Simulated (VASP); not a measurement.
RaSbPt, 3 atoms in the cell. The structure is hexagonal, space group P-6m2 (No. 187). Conventional cell: a = 4.573 Å, b = 4.573 Å, c = 4.980 Å, α = 90.00°, β = 90.00°, γ = 120.00°. Ra (site symmetry -6m2) has 6 Pt at 3.63 Å and 6 Sb at 3.63 Å and 8 Ra at 4.57 to 4.98 Å within 5.0 Å. Pt (site symmetry -6m2) has 3 Sb at 2.64 Å and 6 Ra at 3.63 Å within 3.7 Å. Sb (site symmetry -6m2) has 3 Pt at 2.64 Å and 6 Ra at 3.63 Å within 3.7 Å. 

| Property | Result |
| --- | --- |
| Program | VASP 6.6.1 |
| Task | single point |
| Functional | PBE |
| Potentials or basis | VASP PAW PBE potentials, release 64 (Ra_sv, Pt, Sb) |
| Cutoff | 500 eV |
| k mesh | 8 × 8 × 8 |
| Occupations | gaussian, width 0.05 eV |
| Spin | no spin polarisation |
| Dipole correction | no |
| Further INCAR settings | ALGO = Normal; EDIFF = 1e-06; NBANDS = 20 |

Potentials or basis: VASP PAW PBE potentials, release 64 (Ra_sv, Pt, Sb).

The run is started by

```console
$ cat potpaw_PBE.64/Ra_sv/POTCAR potpaw_PBE.64/Pt/POTCAR potpaw_PBE.64/Sb/POTCAR > POTCAR
$ mpirun -np 1 vasp_std > vasp.out
```

Hardware: 1 thread of Intel Xeon 8259CL, with other jobs on the host.

Question: How long does it take, and how much memory?

Answer: Wall time 2.2 min on 1 thread of Intel Xeon 8259CL, with other jobs on the host, peak memory 0.29 GiB. Counts: scf iterations 14, k points 50.
